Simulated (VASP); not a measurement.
Set up this calculation in VASP 6.6.1, as the native input.

| Item | Value |
| --- | --- |
| Task | single point |
| Functional | PBE |
| Potentials or basis | VASP PAW PBE potentials, release 64 (Ta_pv, Mn_pv) |
| Cutoff | 500 eV |
| k mesh | 6 × 6 × 4 |
| Occupations | gaussian, width 0.1 eV |
| Spin | collinear spin, ferromagnetic start |
| Starting moments | [0.0, 4.0] μB |
| Dipole correction | no |
| Further INCAR settings | ALGO = Normal; EDIFF = 1e-06; NBANDS = 23 |

The structure of TaMn lies in POSCAR:

```
TaMn
1.0
    2.8387883035      0.0000000027      0.0000000000
   -1.4193941541      2.4584627854      0.0000000000
    0.0000000000      0.0000000000      4.5742167672
Ta Mn
1 1
Direct
    0.6666666667      0.3333333333      0.5000000000
    0.3333333333      0.6666666667      0.0000000000
```

The cell was generated, and may not be a known phase.

These files were run (other wordings do the same):

INCAR

```
PREC = Accurate
ENCUT = 500
EDIFF = 1E-6
ISMEAR = 0
SIGMA = 0.1
LREAL = False
LASPH = True
NELM = 200
ALGO = Normal
ISIF = 2
LWAVE = False
LCHARG = True
ISPIN = 2
MAGMOM = 0 4
LORBIT = 11
LMAXMIX = 4
GGA = PE
LELF = True
LVHAR = True
NBANDS = 23
GGA_COMPAT = False
```

KPOINTS

```
regular mesh
0
Gamma
  6 6 4
```

Potentials or basis: VASP PAW PBE potentials, release 64 (Ta_pv, Mn_pv).

The run is started by

```console
$ cat potpaw_PBE.64/Ta_pv/POTCAR potpaw_PBE.64/Mn_pv/POTCAR > POTCAR
$ mpirun -np 1 vasp_std > vasp.out
```

Results of the run:

* Pressure: 0.1 GPa
* Net moment: 2.88 μB per cell
* Site moments: Ta -0.09; Mn +2.91 μB
* Valence electrons inside the program's atomic spheres: Ta 8.97; Mn 11.61

Caveat: the k points lie up to 0.43 Å⁻¹ apart.

Wall time 56 s on 1 thread of Intel Xeon 8481C (shared host), peak memory 0.18 GiB.
